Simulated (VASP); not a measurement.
# Cu in VASP: single point with PBEsol

Aim: the single point of Cu with PBEsol.

Program: VASP 6.6.1. These are calculated values, not measurements. Logs are shortened: lines on timing, memory, paths and dates and some standing lists are left out, and cuts for length are marked.

**1. The cell of the first run**

The typed cell holds 2 atoms: a = 2.522 Å, b = 2.521 Å, c = 4.114 Å, α = 90.00°, β = 90.00°, γ = 120.00°.

This isn't the form of Cu at room conditions, which is fcc.

**2. Single point, PBEsol**

Contents of INCAR:

```
PREC = Accurate
ENCUT = 520
EDIFF = 1E-7
ISMEAR = 0
SIGMA = 0.15
LREAL = F
LASPH = T
NELM = 100
ALGO = Fast
ISIF = 2
LWAVE = F
LCHARG = F
GGA = PS
NBANDS = 18
```

Contents of KPOINTS:

```
Automatic mesh
0
Gamma
  18 18 8
```

Contents of POSCAR:

```
Cu
1.0
    2.5215031034      0.0001115139     -0.0000028989
   -1.2606549779      2.1829295074      0.0000048442
   -0.0000047344      0.0000064018      4.1142420364
Cu
2
Direct
    0.3332242929      0.6665024826      0.2500006189
    0.6667757071      0.3334975174      0.7499993811
```

Potentials or basis: VASP PAW PBE potentials, release 64 (Cu).

Launch:

```bash
> cat potpaw_PBE.64/Cu/POTCAR > POTCAR
> mpirun -np 1 vasp_std > vasp.out
```

OUTCAR:

```text
PREC = Accurate
   ENCUT = 520
   EDIFF = 1E-7
   ISMEAR = 0
   LREAL = F
   LASPH = T
   NELM = 100
   ISIF = 2
   GGA = PS

 ion  position               nearest neighbor table
   1  0.333  0.667  0.250-   2 2.52   2 2.52   2 2.52   2 2.52   2 2.52   2 2.52
   2  0.667  0.333  0.750-   1 2.52   1 2.52   1 2.52   1 2.52   1 2.52   1 2.52

  Warning from LATTYP: Monoclinic adjustment (A1->A3, A2->A1, A3->A2)!
  Warning from LATTYP: Got some problem with cell dimensions!
  Tried to take original basis but could not verify dimensions!
  LATTYP: Found a simple monoclinic cell.
 ALAT       =     2.5207999142
 B/A-ratio  =     1.6321176517
 C/A-ratio  =     1.0000766277
 COS(beta)  =    -0.4997593406

  Lattice vectors:

 A1 = (  -1.2606549779,   2.1829295074,   0.0000048442)
 A2 = (   0.0000047344,  -0.0000064018,  -4.1142420364)
 A3 = (  -1.2608481255,  -2.1830410213,  -0.0000019453)

Analysis of symmetry for initial positions (statically):
=====================================================================
 Subroutine PRICEL returns:
 Original cell was already a primitive cell.

 Routine SETGRP: Setting up the symmetry group for a
 simple monoclinic supercell.

 Subroutine GETGRP returns: Found  4 space group operations
 (whereof  2 operations were pure point group operations)
 out of a pool of  4 trial point group operations.

The static configuration has the point symmetry S_2 .
 The point group associated with its full space group is C_2h.

Analysis of symmetry for dynamics (positions and initial velocities):
=====================================================================
 Subroutine PRICEL returns:
 Original cell was already a primitive cell.

 Routine SETGRP: Setting up the symmetry group for a
 simple monoclinic supercell.

 Subroutine GETGRP returns: Found  4 space group operations
 (whereof  2 operations were pure point group operations)
 out of a pool of  4 trial point group operations.

The dynamic configuration has the point symmetry S_2 .
 The point group associated with its full space group is C_2h.

 Subroutine INISYM returns: Found  4 space group operations
 (whereof  2 operations are pure point group operations),
 and found     1 'primitive' translations

----------------------------------------------------------------------------------------

                                     Primitive cell

  volume of cell :      22.6465

  direct lattice vectors                    reciprocal lattice vectors
     2.521503103  0.000111514 -0.000002899     0.396578715  0.229026604  0.000000100
    -1.260654978  2.182929507  0.000004844    -0.000020259  0.458088297 -0.000000713
    -0.000004734  0.000006402  4.114242036     0.000000279 -0.000000378  0.243058136

  length of vectors
     2.521503106  2.520799914  4.114242036     0.457960547  0.458088297  0.243058136

  position of ions in fractional coordinates (direct lattice)
     0.333224293  0.666502483  0.250000619
     0.666775707  0.333497517  0.749999381

  ion indices of the primitive-cell ions
   primitive index   ion index
                 1           1
                 2           2

----------------------------------------------------------------------------------------

 KPOINTS: Automatic mesh

Automatic generation of k-mesh.
 Grid dimensions read from file:
 generate k-points for:   18   18    8

 Generating k-lattice:

  Cartesian coordinates                     Fractional coordinates (reciprocal lattice)
     0.022032151  0.012723700  0.000000006     0.055555556  0.000000000 -0.000000000
    -0.000001126  0.025449350 -0.000000040     0.000000000  0.055555556  0.000000000
     0.000000035 -0.000000047  0.030382267     0.000000000 -0.000000000  0.125000000

  Length of vectors
     0.025442253  0.025449350  0.030382267

  Shift w.r.t. Gamma in fractional coordinates (k-lattice)
     0.000000000  0.000000000  0.000000000

 Subroutine IBZKPT returns following result:
 ===========================================

 Found    820 irreducible k-points:

 Following reciprocal coordinates:
            Coordinates               Weight
  0.000000  0.000000  0.000000      1.000000
  0.055556  0.000000  0.000000      2.000000
  0.111111  0.000000  0.000000      2.000000
  0.166667 -0.000000 -0.000000      2.000000
  0.222222  0.000000  0.000000      2.000000
  0.277778 -0.000000  0.000000      2.000000
[... 16 lines left out ...]
 -0.333333  0.055556 -0.000000      2.000000
 -0.277778  0.055556 -0.000000      2.000000
 [... further k-points ...]
   k-points           NKPTS =    820   k-points in BZ     NKDIM =    820   number of bands    NBANDS=     18
   number of dos      NEDOS =    301   number of ions     NIONS =      2
   total plane-waves  NPLWV =  12800
   dimension x,y,z NGX =    20 NGY =   20 NGZ =   32
   dimension x,y,z NGXF=    40 NGYF=   40 NGZF=   64
   ions per type =               2
   NGX,Y,Z   is equivalent  to a cutoff of  13.19, 13.19, 12.93 a.u.
   NGXF,Y,Z  is equivalent  to a cutoff of  26.37, 26.38, 25.86 a.u.
 SYSTEM =  unknown system
   PREC   = accura    normal or accurate (medium, high low for compatibility)
   ISTART =      0    job   : 0-new  1-cont  2-samecut
   ICHARG =      2    charge: 1-file 2-atom 10-const
   ISPIN  =      1    spin polarized calculation?
   LNONCOLLINEAR =      F non collinear calculations
   LSORBIT =      F    spin-orbit coupling
   LASPH  =      T    aspherical Exc in radial PAW
   ENCUT  =  520.0 eV  38.22 Ry    6.18 a.u.   4.69  4.69  7.65*2*pi/ulx,y,z
   NELM   =    100;   NELMIN=  2; NELMDL= -5     # of ELM steps
   EDIFF  = 0.1E-06   stopping-criterion for ELM
   LREAL  =      F    real-space projection
   EDIFFG = 0.1E-05   stopping-criterion for IOM
   NSW    =      0    number of steps for IOM
   IBRION =     -1    ionic relax: 0-MD 1-quasi-New 2-CG
   NFREE  =      0    steps in history (QN), initial steepest desc. (CG)
   ISIF   =      2    stress and relaxation
   ISYM   =      2    0-nonsym 1-usesym 2-fastsym
   POTIM  = 0.5000    time-step for ionic-motion
   TEBEG  =    0.0;   TEEND  =   0.0 temperature during run
   PSTRESS=    0.0 pullay stress
   NELECT =      22.0000    total number of electrons
   NUPDOWN=      -1.0000    fix difference up-down
   EMIN   =  10.00;   EMAX   =-10.00  energy-range for DOS
   EFERMI =   0.00;   METHOD = LEGACY
   ISMEAR =     0;   SIGMA  =   0.15  broadening in eV -4-tet -1-fermi 0-gaus
   EFERMI_NEDOS =   21; number of points for ismear=-14 and -15
   IALGO  =     68    algorithm
   IMIX   =      4    mixing-type and parameters
     AMIX     =   0.40;   BMIX     =  1.00
     AMIX_MAG =   1.60;   BMIX_MAG =  1.00
  volume/ion in A,a.u.               =      11.32        76.41
  Fermi-wavevector in a.u.,A,eV,Ry     =   1.621371  3.063947 35.767583  2.628843
  Thomas-Fermi vector in A             =   2.715158
   LORBIT       =      0    0 simple, 1 ext, 2 COOP (PROOUT), +10 PAW based schemes
   GGA     = PS    functional components
   LHFCALC =     F    Hartree Fock is set to
   AEXX    =    0.0000 exact exchange contribution
   IVDW    =     0    specifies the selected vdW correction
   LEPSILON=     F    determine dielectric tensor
   LRPA    =     F    only Hartree local field effects (RPA)
 non-spin polarized calculation
 RMM-DIIS sequential band-by-band and
 Gauss-broadening in eV      SIGMA  =   0.15
  energy-cutoff  :      520.00
  volume of cell :       22.65
 maximum number of plane-waves:       628
   NGX =  9   NGY =  9   NGZ = 15

 number of electron      21.9999978 magnetization

 Free energy of the ion-electron system (eV)
  ---------------------------------------------------
  ext. energy  EPLUGINS =         0.00000000
  ---------------------------------------------------
  free energy    TOTEN  =        -8.59955259 eV

  energy without entropy =       -8.59097749  energy(sigma->0) =       -8.59526504

 E-fermi :   7.8796     XC(G=0): -13.1553

 val. band max:        7.8745912014   @ k =   0.0556   0.5000   0.3750
 cond. band min:       7.9054352677   @ k =   0.0556   0.0556  -0.0000
 fundamental gap:      0.0308440663
 Fermi energy:         7.8795569208

 k-point     1 :       0.0000    0.0000    0.0000
  band No.  band energies     occupation
      1      -1.7836      2.00000
      2       2.5940      2.00000
      3       4.7681      2.00000
      4       4.8332      2.00000
      5       4.8361      2.00000
      6       5.0574      2.00000
[... 10 lines left out ...]
     17      31.9330      0.00000
     18      31.9655      0.00000

 k-point     2 :       0.0556    0.0000    0.0000
  band No.  band energies     occupation
      1      -1.6805      2.00000
      2       2.6548      2.00000
      3       4.6971      2.00000
      4       4.8745      2.00000
      5       4.8944      2.00000
      6       5.0380      2.00000
[... 10 lines left out ...]
     17      32.5836      0.00000
     18      33.0199      0.00000

 k-point     3 :       0.1111    0.0000    0.0000
  band No.  band energies     occupation
      1      -1.3745      2.00000
      2       2.8257      2.00000
      3       4.5779      2.00000
      4       4.9473      2.00000
      5       4.9878      2.00000
      6       5.0290      2.00000
[... 10 lines left out ...]
     17      32.3397      0.00000
     18      33.2273      0.00000

 k-point     4 :       0.1667   -0.0000   -0.0000
  band No.  band energies     occupation
      1      -0.8754      2.00000
      2       3.0676      2.00000
      3       4.4419      2.00000
      4       4.6154      2.00000
      5       4.8770      2.00000
      6       5.1596      2.00000
[... 10 lines left out ...]
     17      30.0453      0.00000
     18      31.9663      0.00000

 k-point     5 :       0.2222    0.0000    0.0000
  band No.  band energies     occupation
      1      -0.2041      2.00000
      2       3.3013      2.00000
      3       4.2248      2.00000
      4       4.3300      2.00000
      5       4.8042      2.00000
      6       5.0744      2.00000
[... 10 lines left out ...]
     17      27.6197      0.00000
     18      29.9173      0.00000

 k-point     6 :       0.2778   -0.0000    0.0000
  band No.  band energies     occupation
      1       0.5994      2.00000
      2       3.4150      2.00000
      3       3.9100      2.00000
      4       4.2955      2.00000
      5       4.7921      2.00000
      6       4.9714      2.00000
[... 10 lines left out ...]
     17      25.8252      0.00000
     18      28.5610      0.00000

 k-point     7 :       0.3333   -0.0000   -0.0000
  band No.  band energies     occupation
      1       1.4546      2.00000
      2       3.3822      2.00000
      3       3.6715      2.00000
      4       4.3370      2.00000
      5       4.8724      2.00000
      6       4.8800      2.00000
[... 10 lines left out ...]
     17      23.8303      0.00000
     18      27.9476      0.00000

 k-point     8 :       0.3889   -0.0000    0.0000
  band No.  band energies     occupation
      1       2.2123      2.00000
      2       3.2864      2.00000
      3       3.5055      2.00000
      4       4.4542      2.00000
      5       4.8085      2.00000
      6       4.9178      2.00000
[... 10 lines left out ...]
     17      21.8883      0.00000
     18      27.6427      0.00000
[... 229 lines left out ...]
     17      20.5690      0.00000
     18      28.4237      0.00000

 k-point    20 :       0.5000    0.0556   -0.0000
  band No.  band energies     occupation
      1       2.8746      2.00000
      2       3.1813      2.00000
      3       3.3950      2.00000
      4       4.6486      2.00000
      5       4.7356      2.00000
      6       4.8508      2.00000
[... 10 lines left out ...]
     17      20.5687      0.00000
     18      28.6882      0.00000

 k-point    21 :      -0.4444    0.0556   -0.0000
  band No.  band energies     occupation
      1       2.5497      2.00000
      2       3.2678      2.00000
      3       3.4574      2.00000
      4       4.4902      2.00000
      5       4.7536      2.00000
      6       4.8970      2.00000
[... 10 lines left out ...]
     17      21.1888      0.00000
     18      28.6461      0.00000

 k-point    22 :      -0.3889    0.0556   -0.0000
  band No.  band energies     occupation
      1       1.9178      2.00000
      2       3.3700      2.00000
      3       3.5840      2.00000
      4       4.3355      2.00000
      5       4.7962      2.00000
      6       4.9343      2.00000
[... 10 lines left out ...]
     17      22.9720      0.00000
     18      29.1590      0.00000

 k-point    23 :      -0.3333    0.0556   -0.0000
  band No.  band energies     occupation
      1       1.0935      2.00000
      2       3.4476      2.00000
      3       3.7784      2.00000
      4       4.2607      2.00000
      5       4.8290      2.00000
      6       4.8648      2.00000
[... 10 lines left out ...]
     17      25.0824      0.00000
     18      29.1828      0.00000

 k-point    24 :      -0.2778    0.0556   -0.0000
  band No.  band energies     occupation
      1       0.2544      2.00000
      2       3.4145      2.00000
      3       4.0438      2.00000
      4       4.2583      2.00000
      5       4.7950      2.00000
      6       4.9546      2.00000
[... 10 lines left out ...]
     17      27.1968      0.00000
     18      29.9210      0.00000

 [... further k-points ...]

------------------------ aborting loop because EDIFF is reached ----------------------------------------

  FORCE on cell =-STRESS in cart. coord.  units (eV):
  Direction    XX          YY          ZZ          XY          YZ          ZX
  --------------------------------------------------------------------------------------
  -------------------------------------------------------------------------------------
  Total        0.1145153      0.1168402      0.1068654     -0.0004653      0.0000003     -0.0000003
  in kB        8.1016581      8.2661397      7.5604460     -0.0329174      0.0000247     -0.0000181
  external PRESSURE =       7.9760813 kB  Pullay stress =       0.0000000 kB

 VOLUME and BASIS-vectors are now :
 -----------------------------------------------------------------------------
  energy-cutoff  :      520.00
  volume of cell :       22.65
      direct lattice vectors                 reciprocal lattice vectors
     2.521503103  0.000111514 -0.000002899     0.396578715  0.229026604  0.000000100
    -1.260654978  2.182929507  0.000004844    -0.000020259  0.458088297 -0.000000713
    -0.000004734  0.000006402  4.114242036     0.000000279 -0.000000378  0.243058136

 POSITION                                       TOTAL-FORCE (eV/Angst)
 -----------------------------------------------------------------------------------
     -0.00000      1.45497      1.02857         0.000008      0.000325      0.000000
      1.26085      0.72808      3.08568        -0.000008     -0.000325     -0.000000
 -----------------------------------------------------------------------------------
    total drift:                               -0.000029     -0.000246     -0.000020

  FREE ENERGIE OF THE ION-ELECTRON SYSTEM (eV)
  ---------------------------------------------------
  free  energy   TOTEN  =        -8.5995525900 eV

  energy  without entropy=       -8.5909774929  energy(sigma->0) =       -8.59526504
```

Wall time 13 min (1 thread of Intel Xeon 8259CL, shared host); peak memory 0.34 GiB.

What came out:

```
Free energy            : -8.5996 eV
Pressure               : 0.8 GPa
Band gap on the k mesh : zero (bands 11 and 12 overlap by 6.13 eV)
```

Levels at points of the mesh, in eV from the Fermi level:
```tsv
k point	band 8	band 9	band 10	band 11	band 12	band 13	band 14	band 15
(0.00, 0.00, 0.00)	-2.52	-2.52	-1.72	-1.72	-1.11	4.01	21.72	22.37
(0.50, 0.00, 0.00)	-1.62	-1.57	-1.52	0.03	1.67	7.97	8.39	10.96
(0.00, 0.50, 0.00)	-1.62	-1.57	-1.52	0.03	1.68	7.97	8.39	10.97
(0.50, 0.50, 0.00)	-1.62	-1.57	-1.52	0.03	1.67	7.97	8.39	10.97
(0.00, 0.00, 0.50)	-3.09	-1.96	-1.96	-1.96	-1.96	12.84	12.84	22.43
(0.50, 0.00, 0.50)	-1.92	-1.56	-1.56	0.46	0.46	5.10	5.10	16.54
(0.00, 0.50, 0.50)	-1.92	-1.56	-1.56	0.47	0.47	5.10	5.10	16.53
(0.50, 0.50, 0.50)	-1.92	-1.56	-1.56	0.47	0.47	5.10	5.10	16.54
```

Caveat: the PAW data sets were made with another functional, which shifts forces and pressure a little.

The gap in the log of VASP goes by the Fermi energy; the results here count the filled bands.